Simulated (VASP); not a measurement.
# GaN in VASP: notebook

GaN is run at these levels: r2SCAN; tasks: single point.

Program: VASP 6.6.1. These are calculated values, not measurements. Logs are shortened: lines on timing, memory, paths and dates and some standing lists are left out, and cuts for length are marked.

### 1 The cell of the first run

The cell holds a slab with vacuum, 2 atoms: a = 3.065 Å, b = 3.065 Å, c = 28.000 Å, α = 90.00°, β = 90.00°, γ = 120.00°.

### 2 Single point, r2SCAN

The input, POSCAR:

```
GaN
1.0
    3.0650000000      0.0000000000      0.0000000000
   -1.5325000000      2.6543678626      0.0000000000
    0.0000000000      0.0000000000     28.0000000000
Ga N
1 1
Direct
    0.3333333333      0.6666666667      0.5025535714
    0.6666666667      0.3333333333      0.4974464286
```

The input, INCAR.step1:

```
SYSTEM = GaN
ALGO = Normal ; DIPOL = 0.5 0.5 0.500
EDIFF = 1E-5 ; ENCUT = 580
GGA = PE ; GGA_COMPAT = .FALSE.
IDIPOL = 3 ; ISMEAR = 0
LASPH = .TRUE. ; LCHARG = .FALSE.
LDIPOL = .TRUE. ; LREAL = .FALSE.
LWAVE = .TRUE. ; NBANDS = 16
NELM = 120 ; NELMDL = -8
PREC = Accurate ; SIGMA = 0.02
```

The input, INCAR.step2:

```
SYSTEM = GaN
ALGO = Normal ; DIPOL = 0.5 0.5 0.500
EDIFF = 1E-6 ; ENCUT = 580
GGA_COMPAT = .FALSE. ; IDIPOL = 3
ISIF = 2 ; ISMEAR = 0
ISTART = 1 ; LASPH = .TRUE.
LCHARG = .TRUE. ; LDIPOL = .TRUE.
LELF = .TRUE. ; LMIXTAU = .TRUE.
LREAL = .FALSE. ; LVACPOTAV = .TRUE.
LVHAR = .TRUE. ; LWAVE = .FALSE.
METAGGA = R2SCAN ; NBANDS = 16
NELM = 120 ; PREC = Accurate
SIGMA = 0.02
```

The input, KPOINTS:

```
k-points
0
G
  9 9 1
  0 0 0
```

Potentials or basis: VASP PAW PBE potentials, release 64 (Ga_d, N).

Run with:

```bash
$ cat potpaw_PBE.64/Ga_d/POTCAR potpaw_PBE.64/N/POTCAR > POTCAR
$ cp INCAR.step1 INCAR
$ mpirun -np 1 vasp_std > vasp.out
$ cp INCAR.step2 INCAR
$ mpirun -np 1 vasp_std > vasp.out
```

OUTCAR:

```text
SYSTEM = GaN
   EDIFF = 1E-6
   ENCUT = 580
   ISIF = 2
   ISMEAR = 0
   ISTART = 1
   LASPH = .TRUE.
   LREAL = .FALSE.
   METAGGA = R2SCAN
   NELM = 120
   PREC = Accurate

 ion  position               nearest neighbor table
   1  0.333  0.667  0.503-   2 1.78   2 1.78   2 1.78
   2  0.667  0.333  0.497-   1 1.78   1 1.78   1 1.78

  LATTYP: Found a hexagonal cell.
 ALAT       =     3.0650000000
 C/A-ratio  =     9.1353996737

  Lattice vectors:

 A1 = (   3.0650000000,   0.0000000000,   0.0000000000)
 A2 = (  -1.5325000000,   2.6543678626,   0.0000000000)
 A3 = (   0.0000000000,   0.0000000000,  28.0000000000)

Analysis of symmetry for initial positions (statically):
=====================================================================
 Subroutine PRICEL returns:
 Original cell was already a primitive cell.

 Routine SETGRP: Setting up the symmetry group for a
 hexagonal supercell.

 Subroutine GETGRP returns: Found  6 space group operations
 (whereof  6 operations were pure point group operations)
 out of a pool of 24 trial point group operations.

The static configuration has the point symmetry C_3v.

Analysis of symmetry for dynamics (positions and initial velocities):
=====================================================================
 Subroutine PRICEL returns:
 Original cell was already a primitive cell.

 Routine SETGRP: Setting up the symmetry group for a
 hexagonal supercell.

 Subroutine GETGRP returns: Found  6 space group operations
 (whereof  6 operations were pure point group operations)
 out of a pool of 24 trial point group operations.

The dynamic configuration has the point symmetry C_3v.

 Subroutine INISYM returns: Found  6 space group operations
 (whereof  6 operations are pure point group operations),
 and found     1 'primitive' translations

----------------------------------------------------------------------------------------

                                     Primitive cell

  volume of cell :     227.7978

  direct lattice vectors                    reciprocal lattice vectors
     3.065000000  0.000000000  0.000000000     0.326264274  0.188368766  0.000000000
    -1.532500000  2.654367863  0.000000000     0.000000000  0.376737533  0.000000000
     0.000000000  0.000000000 28.000000000     0.000000000  0.000000000  0.035714286

  length of vectors
     3.065000000  3.065000000 28.000000000     0.376737533  0.376737533  0.035714286

  position of ions in fractional coordinates (direct lattice)
     0.333333333  0.666666667  0.502553571
     0.666666667  0.333333333  0.497446429

  ion indices of the primitive-cell ions
   primitive index   ion index
                 1           1
                 2           2

----------------------------------------------------------------------------------------

 KPOINTS: k-points

Automatic generation of k-mesh.
 Grid dimensions read from file:
 generate k-points for:    9    9    1

 Generating k-lattice:

  Cartesian coordinates                     Fractional coordinates (reciprocal lattice)
     0.036251586  0.020929863  0.000000000     0.111111111  0.000000000  0.000000000
     0.000000000  0.041859726  0.000000000     0.000000000  0.111111111  0.000000000
     0.000000000  0.000000000  0.035714286     0.000000000  0.000000000  1.000000000

  Length of vectors
     0.041859726  0.041859726  0.035714286

  Shift w.r.t. Gamma in fractional coordinates (k-lattice)
     0.000000000  0.000000000  0.000000000

 Subroutine IBZKPT returns following result:
 ===========================================

 Found     12 irreducible k-points:

 Following reciprocal coordinates:
            Coordinates               Weight
  0.000000  0.000000  0.000000      1.000000
  0.111111  0.000000  0.000000      6.000000
  0.222222 -0.000000  0.000000      6.000000
  0.333333 -0.000000  0.000000      6.000000
  0.444444 -0.000000  0.000000      6.000000
  0.111111  0.111111  0.000000      6.000000
  0.222222  0.111111  0.000000     12.000000
  0.333333  0.111111  0.000000     12.000000
  0.444444  0.111111  0.000000      6.000000
  0.222222  0.222222  0.000000      6.000000
  0.333333  0.222222  0.000000     12.000000
  0.333333  0.333333  0.000000      2.000000
   k-points           NKPTS =     12   k-points in BZ     NKDIM =     12   number of bands    NBANDS=     16
   number of dos      NEDOS =    301   number of ions     NIONS =      2
   total plane-waves  NPLWV = 129024
   dimension x,y,z NGX =    24 NGY =   24 NGZ =  224
   dimension x,y,z NGXF=    48 NGYF=   48 NGZF=  448
   ions per type =               1   1
   NGX,Y,Z   is equivalent  to a cutoff of  13.02, 13.02, 13.30 a.u.
   NGXF,Y,Z  is equivalent  to a cutoff of  26.04, 26.04, 26.60 a.u.
 SYSTEM =  GaN
   PREC   = accura    normal or accurate (medium, high low for compatibility)
   ISTART =      1    job   : 0-new  1-cont  2-samecut
   ICHARG =      0    charge: 1-file 2-atom 10-const
   ISPIN  =      1    spin polarized calculation?
   LNONCOLLINEAR =      F non collinear calculations
   LSORBIT =      F    spin-orbit coupling
   LASPH  =      T    aspherical Exc in radial PAW
   ENCUT  =  580.0 eV  42.63 Ry    6.53 a.u.   6.02  6.02 54.98*2*pi/ulx,y,z
   NELM   =    120;   NELMIN=  2; NELMDL=  0     # of ELM steps
   EDIFF  = 0.1E-05   stopping-criterion for ELM
   LREAL  =      F    real-space projection
   EDIFFG = 0.1E-04   stopping-criterion for IOM
   NSW    =      0    number of steps for IOM
   IBRION =     -1    ionic relax: 0-MD 1-quasi-New 2-CG
   NFREE  =      0    steps in history (QN), initial steepest desc. (CG)
   ISIF   =      2    stress and relaxation
   ISYM   =      2    0-nonsym 1-usesym 2-fastsym
   POTIM  = 0.5000    time-step for ionic-motion
   TEBEG  =    0.0;   TEEND  =   0.0 temperature during run
   PSTRESS=    0.0 pullay stress
   NELECT =      18.0000    total number of electrons
   NUPDOWN=      -1.0000    fix difference up-down
   EMIN   =  10.00;   EMAX   =-10.00  energy-range for DOS
   EFERMI =   0.00;   METHOD = LEGACY
   ISMEAR =     0;   SIGMA  =   0.02  broadening in eV -4-tet -1-fermi 0-gaus
   EFERMI_NEDOS =   21; number of points for ismear=-14 and -15
   IALGO  =     38    algorithm
   IMIX   =      4    mixing-type and parameters
     AMIX     =   0.40;   BMIX     =  1.00
     AMIX_MAG =   1.60;   BMIX_MAG =  1.00
  volume/ion in A,a.u.               =     113.90       768.63
  Fermi-wavevector in a.u.,A,eV,Ry     =   0.702505  1.327541  6.714647  0.493513
  Thomas-Fermi vector in A             =   1.787222
   LORBIT       =      0    0 simple, 1 ext, 2 COOP (PROOUT), +10 PAW based schemes
   METAGGA = R2SCAN    functional components
   LHFCALC =     F    Hartree Fock is set to
   AEXX    =    0.0000 exact exchange contribution
   IVDW    =     0    specifies the selected vdW correction
   LEPSILON=     F    determine dielectric tensor
   LRPA    =     F    only Hartree local field effects (RPA)
 non-spin polarized calculation
 Gauss-broadening in eV      SIGMA  =   0.02
  energy-cutoff  :      580.00
  volume of cell :      227.80
 maximum number of plane-waves:      7314
   NGX = 13   NGY = 13   NGZ =109

 number of electron      17.9999993 magnetization

 dipolmoment           0.000000      0.000000     -0.044748 electrons x Angstroem

 Free energy of the ion-electron system (eV)
  ---------------------------------------------------
  ext. energy  EPLUGINS =         0.00000000
  ---------------------------------------------------
  free energy    TOTEN  =       -20.74945218 eV

  energy without entropy =      -20.74945218  energy(sigma->0) =      -20.74945218

 E-fermi :  -4.1957     XC(G=0):  -1.6196

 val. band max:       -4.3374598262   @ k =   0.0000   0.0000   0.0000
 cond. band min:      -1.3737948972   @ k =   0.0000   0.0000   0.0000
 fundamental gap:      2.9636649290
 Fermi energy:        -4.1957204031

 k-point     1 :       0.0000    0.0000    0.0000
  band No.  band energies     occupation
      1     -21.0670      2.00000
      2     -18.0825      2.00000
      3     -18.0825      2.00000
      4     -17.5920      2.00000
      5     -17.5920      2.00000
      6     -17.0511      2.00000
[... 8 lines left out ...]
     15       2.2208      0.00000
     16       2.4493      0.00000

 k-point     2 :       0.1111    0.0000    0.0000
  band No.  band energies     occupation
      1     -20.9430      2.00000
      2     -18.0776      2.00000
      3     -18.0317      2.00000
      4     -17.6170      2.00000
      5     -17.5947      2.00000
      6     -16.9974      2.00000
[... 8 lines left out ...]
     15       2.5205      0.00000
     16       2.6900      0.00000

 k-point     3 :       0.2222   -0.0000    0.0000
  band No.  band energies     occupation
      1     -20.6353      2.00000
      2     -18.0350      2.00000
      3     -17.8999      2.00000
      4     -17.6774      2.00000
      5     -17.6002      2.00000
      6     -16.8181      2.00000
[... 8 lines left out ...]
     15       3.2128      0.00000
     16       3.4380      0.00000

 k-point     4 :       0.3333   -0.0000    0.0000
  band No.  band energies     occupation
      1     -20.3163      2.00000
      2     -17.9330      2.00000
      3     -17.7508      2.00000
      4     -17.7391      2.00000
      5     -17.5971      2.00000
      6     -16.4569      2.00000
[... 8 lines left out ...]
     15       4.2360      0.00000
     16       4.4064      0.00000
[... 96 lines left out ...]
 k-point    10 :       0.2222    0.2222    0.0000
  band No.  band energies     occupation
      1     -20.1826      2.00000
      2     -17.9494      2.00000
      3     -17.7518      2.00000
      4     -17.6936      2.00000
      5     -17.5965      2.00000
      6     -16.1444      2.00000
[... 8 lines left out ...]
     15       4.9486      0.00000
     16       5.4024      0.00000

 k-point    11 :       0.3333    0.2222    0.0000
  band No.  band energies     occupation
      1     -20.0509      2.00000
      2     -17.8888      2.00000
      3     -17.7675      2.00000
      4     -17.6888      2.00000
      5     -17.5777      2.00000
      6     -15.6552      2.00000
[... 8 lines left out ...]
     15       6.2546      0.00000
     16       6.6731      0.00000

 k-point    12 :       0.3333    0.3333    0.0000
  band No.  band energies     occupation
      1     -20.0039      2.00000
      2     -17.8778      2.00000
      3     -17.7626      2.00000
      4     -17.7037      2.00000
      5     -17.5831      2.00000
      6     -15.4233      2.00000
[... 8 lines left out ...]
     15       7.6887      0.00000
     16       7.7605      0.00000

------------------------ aborting loop because EDIFF is reached ----------------------------------------

 vacuum level on the upper side and lower side of the slab       (xc-potential included)        -0.339         0.292

  FORCE on cell =-STRESS in cart. coord.  units (eV):
  Direction    XX          YY          ZZ          XY          YZ          ZX
  --------------------------------------------------------------------------------------
  -------------------------------------------------------------------------------------
  Total        5.0492359      5.0492359     -0.0794501      0.0000000      0.0000000      0.0000000
  in kB       35.5129400     35.5129400     -0.5587987      0.0000000      0.0000000      0.0000000
  external PRESSURE =      23.4890271 kB  Pullay stress =       0.0000000 kB

 VOLUME and BASIS-vectors are now :
 -----------------------------------------------------------------------------
  energy-cutoff  :      580.00
  volume of cell :      227.80
      direct lattice vectors                 reciprocal lattice vectors
     3.065000000  0.000000000  0.000000000     0.326264274  0.188368766  0.000000000
    -1.532500000  2.654367863  0.000000000     0.000000000  0.376737533  0.000000000
     0.000000000  0.000000000 28.000000000     0.000000000  0.000000000  0.035714286

 POSITION                                       TOTAL-FORCE (eV/Angst)
 -----------------------------------------------------------------------------------
     -0.00000      1.76958     14.07150        -0.000000      0.000000     -0.410995
      1.53250      0.88479     13.92850         0.000000     -0.000000      0.410995
 -----------------------------------------------------------------------------------
    total drift:                               -0.000004      0.000002     -0.014439

  FREE ENERGIE OF THE ION-ELECTRON SYSTEM (eV)
  ---------------------------------------------------
  free  energy   TOTEN  =       -20.7494521756 eV

  energy  without entropy=      -20.7494521756  energy(sigma->0) =      -20.74945218

 vacuum level on the upper side and lower side of the slab         0.495         1.490
```

Run time: 4.5 min. Hardware: 1 thread of Intel Xeon (Emerald Rapids), shared host; peak memory 0.43 GiB.

Results:

| Quantity | Value |
| --- | --- |
| Free energy | -20.7495 eV |
| Largest force | 0.411 eV/Å |
| Band gap on the k mesh | 2.96 eV |
| Ionisation potential of the upper face | 4.83 eV |

Forces in eV/Å, atoms in the order of the input:
```
Ga   0.000  0.000 -0.411
N    0.000  0.000  0.411
```

Caveat: the PAW data sets were made with another functional, which shifts forces and pressure a little.

[end of part 1 of 2]
